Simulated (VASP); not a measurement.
# Rb in VASP: single point with r2SCAN

Aim: the single point of Rb with r2SCAN.

All numbers are computed with VASP 6.6.1; they aren't measurements. Logs are shortened: lines on timing, memory, paths and dates and some standing lists are left out, and cuts for length are marked.

### Step 1. The cell of the first run

The cell holds a slab with vacuum, 3 atoms: a = 5.148 Å, b = 5.148 Å, c = 20.406 Å, α = 90.00°, β = 90.00°, γ = 60.00°.

### Step 2. Single point, r2SCAN

The input, POSCAR:

```
Rb
1.0
    5.1475747325      0.0000000000      0.0000000000
    2.5737873662      4.4579304862      0.0000000000
    0.0000000000      0.0000000000     20.4059543383
Rb
3
Direct
    0.0000000000      0.0000000000      0.2940318252
    0.3333333333      0.3333333333      0.5000000000
    0.6666666667      0.6666666667      0.7059681748
```

The input, INCAR.step1:

```
SYSTEM = Rb
PREC = Accurate ; ENCUT = 440
ISMEAR = -1 ; SIGMA = 0.05
LREAL = .False. ; LASPH = .True.
NELM = 120 ; LDIPOL = .True.
IDIPOL = 3 ; DIPOL = 0.5 0.5 0.500
NBANDS = 20 ; GGA = PE
ALGO = Normal ; EDIFF = 1E-5
LWAVE = .True. ; LCHARG = .False.
GGA_COMPAT = .False. ; NELMDL = -8
```

The input, INCAR.step2:

```
SYSTEM = Rb
PREC = Accurate ; ENCUT = 440
EDIFF = 1E-6 ; ISMEAR = -1
SIGMA = 0.05 ; LREAL = .False.
LASPH = .True. ; NELM = 120
ALGO = Normal ; ISIF = 2
LWAVE = .False. ; LCHARG = .False.
LDIPOL = .True. ; IDIPOL = 3
DIPOL = 0.5 0.5 0.500 ; METAGGA = R2SCAN
LMIXTAU = .True. ; NBANDS = 20
ISTART = 1 ; GGA_COMPAT = .False.
```

The input, KPOINTS:

```
Automatic mesh
0
Gamma
  4 4 1
  0 0 0
```

Potentials or basis: VASP PAW PBE potentials, release 64 (Rb_sv).

Run with:

```bash
> cat potpaw_PBE.64/Rb_sv/POTCAR > POTCAR
> cp INCAR.step1 INCAR
> mpirun -np 1 vasp_std > vasp.out
> cp INCAR.step2 INCAR
> mpirun -np 1 vasp_std > vasp.out
```

OUTCAR:

```text
SYSTEM = Rb
   PREC = Accurate
   ENCUT = 440
   EDIFF = 1E-6
   ISMEAR = -1
   LREAL = .False.
   LASPH = .True.
   NELM = 120
   ISIF = 2
   METAGGA = R2SCAN
   ISTART = 1

 ion  position               nearest neighbor table
   1  0.000  0.000  0.294-   2 5.15   2 5.15   2 5.15
   2  0.333  0.333  0.500-   1 5.15   3 5.15   3 5.15   1 5.15   1 5.15   3 5.15
   3  0.667  0.667  0.706-   2 5.15   2 5.15   2 5.15

  LATTYP: Found a hexagonal cell.
 ALAT       =     5.1475747325
 C/A-ratio  =     3.9641880689

  Lattice vectors:

 A1 = (  -2.5737873662,  -4.4579304862,   0.0000000000)
 A2 = (   5.1475747325,   0.0000000000,   0.0000000000)
 A3 = (   0.0000000000,   0.0000000000,  20.4059543383)

Analysis of symmetry for initial positions (statically):
=====================================================================
 Subroutine PRICEL returns:
 Original cell was already a primitive cell.

 Routine SETGRP: Setting up the symmetry group for a
 hexagonal supercell.

 Subroutine GETGRP returns: Found 12 space group operations
 (whereof  6 operations were pure point group operations)
 out of a pool of 24 trial point group operations.

The static configuration has the point symmetry C_3v.
 The point group associated with its full space group is D_3d.

Analysis of symmetry for dynamics (positions and initial velocities):
=====================================================================
 Subroutine PRICEL returns:
 Original cell was already a primitive cell.

 Routine SETGRP: Setting up the symmetry group for a
 hexagonal supercell.

 Subroutine GETGRP returns: Found 12 space group operations
 (whereof  6 operations were pure point group operations)
 out of a pool of 24 trial point group operations.

The dynamic configuration has the point symmetry C_3v.
 The point group associated with its full space group is D_3d.

 Subroutine INISYM returns: Found 12 space group operations
 (whereof  6 operations are pure point group operations),
 and found     1 'primitive' translations

----------------------------------------------------------------------------------------

                                     Primitive cell

  volume of cell :     468.2663

  direct lattice vectors                    reciprocal lattice vectors
     5.147574732  0.000000000  0.000000000     0.194266242 -0.112159667  0.000000000
     2.573787366  4.457930486  0.000000000     0.000000000  0.224319335  0.000000000
     0.000000000  0.000000000 20.405954338     0.000000000  0.000000000  0.049005304

  length of vectors
     5.147574732  5.147574732 20.405954338     0.224319335  0.224319335  0.049005304

  position of ions in fractional coordinates (direct lattice)
     0.000000000  0.000000000  0.294031825
     0.333333333  0.333333333  0.500000000
     0.666666667  0.666666667  0.705968175

  ion indices of the primitive-cell ions
   primitive index   ion index
                 1           1
                 2           2
                 3           3

----------------------------------------------------------------------------------------

 KPOINTS: Automatic mesh

Automatic generation of k-mesh.
 Grid dimensions read from file:
 generate k-points for:    4    4    1

 Generating k-lattice:

  Cartesian coordinates                     Fractional coordinates (reciprocal lattice)
     0.048566561 -0.028039917  0.000000000     0.250000000 -0.000000000  0.000000000
     0.000000000  0.056079834  0.000000000     0.000000000  0.250000000  0.000000000
     0.000000000  0.000000000  0.049005304     0.000000000  0.000000000  1.000000000

  Length of vectors
     0.056079834  0.056079834  0.049005304

  Shift w.r.t. Gamma in fractional coordinates (k-lattice)
     0.000000000  0.000000000  0.000000000

 Subroutine IBZKPT returns following result:
 ===========================================

 Found      4 irreducible k-points:

 Following reciprocal coordinates:
            Coordinates               Weight
  0.000000  0.000000  0.000000      1.000000
  0.250000 -0.000000  0.000000      6.000000
  0.500000 -0.000000  0.000000      3.000000
  0.500000  0.250000  0.000000      6.000000
   k-points           NKPTS =      4   k-points in BZ     NKDIM =      4   number of bands    NBANDS=     20
   number of dos      NEDOS =    301   number of ions     NIONS =      3
   total plane-waves  NPLWV = 181440
   dimension x,y,z NGX =    36 NGY =   36 NGZ =  140
   dimension x,y,z NGXF=    72 NGYF=   72 NGZF=  280
   ions per type =               3
   NGX,Y,Z   is equivalent  to a cutoff of  11.63, 11.63, 11.41 a.u.
   NGXF,Y,Z  is equivalent  to a cutoff of  23.25, 23.25, 22.81 a.u.
 SYSTEM =  Rb
   PREC   = accura    normal or accurate (medium, high low for compatibility)
   ISTART =      1    job   : 0-new  1-cont  2-samecut
   ICHARG =      0    charge: 1-file 2-atom 10-const
   ISPIN  =      1    spin polarized calculation?
   LNONCOLLINEAR =      F non collinear calculations
   LSORBIT =      F    spin-orbit coupling
   LASPH  =      T    aspherical Exc in radial PAW
   ENCUT  =  440.0 eV  32.34 Ry    5.69 a.u.   8.80  8.80 34.90*2*pi/ulx,y,z
   NELM   =    120;   NELMIN=  2; NELMDL=  0     # of ELM steps
   EDIFF  = 0.1E-05   stopping-criterion for ELM
   LREAL  =      F    real-space projection
   EDIFFG = 0.1E-04   stopping-criterion for IOM
   NSW    =      0    number of steps for IOM
   IBRION =     -1    ionic relax: 0-MD 1-quasi-New 2-CG
   NFREE  =      0    steps in history (QN), initial steepest desc. (CG)
   ISIF   =      2    stress and relaxation
   ISYM   =      2    0-nonsym 1-usesym 2-fastsym
   POTIM  = 0.5000    time-step for ionic-motion
   TEBEG  =    0.0;   TEEND  =   0.0 temperature during run
   PSTRESS=    0.0 pullay stress
   NELECT =      27.0000    total number of electrons
   NUPDOWN=      -1.0000    fix difference up-down
   EMIN   =  10.00;   EMAX   =-10.00  energy-range for DOS
   EFERMI =   0.00;   METHOD = LEGACY
   ISMEAR =    -1;   SIGMA  =   0.05  broadening in eV -4-tet -1-fermi 0-gaus
   EFERMI_NEDOS =   21; number of points for ismear=-14 and -15
   IALGO  =     38    algorithm
   IMIX   =      4    mixing-type and parameters
     AMIX     =   0.40;   BMIX     =  1.00
     AMIX_MAG =   1.60;   BMIX_MAG =  1.00
  volume/ion in A,a.u.               =     156.09      1053.34
  Fermi-wavevector in a.u.,A,eV,Ry     =   0.632458  1.195173  5.442376  0.400003
  Thomas-Fermi vector in A             =   1.695781
   LORBIT       =      0    0 simple, 1 ext, 2 COOP (PROOUT), +10 PAW based schemes
   METAGGA = R2SCAN    functional components
   LHFCALC =     F    Hartree Fock is set to
   AEXX    =    0.0000 exact exchange contribution
   IVDW    =     0    specifies the selected vdW correction
   LEPSILON=     F    determine dielectric tensor
   LRPA    =     F    only Hartree local field effects (RPA)
 non-spin polarized calculation
  energy-cutoff  :      440.00
  volume of cell :      468.27
 maximum number of plane-waves:      9868
 NGX is ok and might be reduce to    36

 number of electron      27.0000000 magnetization

 dipolmoment           0.000000      0.000000      0.000000 electrons x Angstroem

 Free energy of the ion-electron system (eV)
  ---------------------------------------------------
  ext. energy  EPLUGINS =         0.00000000
  ---------------------------------------------------
  free energy    TOTEN  =       -41.44022146 eV

  energy without entropy =      -41.40734004  energy(sigma->0) =      -41.42378075

 E-fermi :  -0.7782     XC(G=0):  -4.0227

 val. band max:       -0.9981340347   @ k =   0.5000   0.2500   0.0000
 cond. band min:      -0.7762808125   @ k =   0.2500  -0.0000   0.0000
 fundamental gap:      0.2218532222
 Fermi energy:        -0.7782350537

 k-point     1 :       0.0000    0.0000    0.0000
  band No.  band energies     occupation
      1     -31.1739      2.00000
      2     -31.1739      2.00000
      3     -30.8619      2.00000
      4     -14.7231      2.00000
      5     -14.7208      2.00000
      6     -14.6633      2.00000
[... 12 lines left out ...]
     19       1.7091      0.00000
     20       2.7802      0.00000

 k-point     2 :       0.2500   -0.0000    0.0000
  band No.  band energies     occupation
      1     -31.1729      2.00000
      2     -31.1729      2.00000
      3     -30.8608      2.00000
      4     -14.7180      2.00000
      5     -14.7170      2.00000
      6     -14.6943      2.00000
[... 12 lines left out ...]
     19       1.5582      0.00000
     20       1.7170      0.00000

 k-point     3 :       0.5000   -0.0000    0.0000
  band No.  band energies     occupation
      1     -31.1718      2.00000
      2     -31.1718      2.00000
      3     -30.8598      2.00000
      4     -14.7248      2.00000
      5     -14.7241      2.00000
      6     -14.7135      2.00000
[... 12 lines left out ...]
     19       1.0414      0.00000
     20       1.1925      0.00000

 k-point     4 :       0.5000    0.2500    0.0000
  band No.  band energies     occupation
      1     -31.1718      2.00000
      2     -31.1718      2.00000
      3     -30.8598      2.00000
      4     -14.7134      2.00000
      5     -14.7131      2.00000
      6     -14.7127      2.00000
[... 12 lines left out ...]
     19       0.9440      0.00000
     20       1.2112      0.00000

------------------------ aborting loop because EDIFF is reached ----------------------------------------

 vacuum level on the upper side and lower side of the slab       (xc-potential included)        -1.123        -1.123

  FORCE on cell =-STRESS in cart. coord.  units (eV):
  Direction    XX          YY          ZZ          XY          YZ          ZX
  --------------------------------------------------------------------------------------
  -------------------------------------------------------------------------------------
  Total       -0.0915552     -0.0915552     -0.1698233      0.0000000      0.0000000     -0.0000000
  in kB       -0.3132568     -0.3132568     -0.5810519      0.0000000      0.0000000     -0.0000000
  external PRESSURE =      -0.4025218 kB  Pullay stress =       0.0000000 kB

 VOLUME and BASIS-vectors are now :
 -----------------------------------------------------------------------------
  energy-cutoff  :      440.00
  volume of cell :      468.27
      direct lattice vectors                 reciprocal lattice vectors
     5.147574732  0.000000000  0.000000000     0.194266242 -0.112159667  0.000000000
     2.573787366  4.457930486  0.000000000     0.000000000  0.224319335  0.000000000
     0.000000000  0.000000000 20.405954338     0.000000000  0.000000000  0.049005304

 POSITION                                       TOTAL-FORCE (eV/Angst)
 -----------------------------------------------------------------------------------
      0.00000      0.00000      6.00000        -0.000000     -0.000000      0.012587
      2.57379      1.48598     10.20298         0.000000      0.000000      0.000000
      5.14757      2.97195     14.40595         0.000000     -0.000000     -0.012587
 -----------------------------------------------------------------------------------
    total drift:                               -0.000000     -0.000000      0.000000

  FREE ENERGIE OF THE ION-ELECTRON SYSTEM (eV)
  ---------------------------------------------------
  free  energy   TOTEN  =       -41.4402214558 eV

  energy  without entropy=      -41.4073400372  energy(sigma->0) =      -41.42378075

 vacuum level on the upper side and lower side of the slab         0.406         0.406
```

It took 4.1 min on 1 thread of Intel Xeon (Emerald Rapids), shared host; peak memory 0.46 GiB.

Results:

| Quantity | Value |
| --- | --- |
| Free energy | -41.4402 eV |
| Largest force | 0.013 eV/Å |
| Band gap on the k mesh | zero (an odd number of electrons rules out a gap without spin polarisation) |

Forces in eV/Å, atoms in the order of the input:
```
Rb   0.000  0.000  0.013
Rb   0.000  0.000  0.000
Rb   0.000  0.000 -0.013
```

Caveat: the PAW data sets were made with another functional, which shifts forces and pressure a little.

The gap in the log of VASP goes by the Fermi energy; the results here count the filled bands.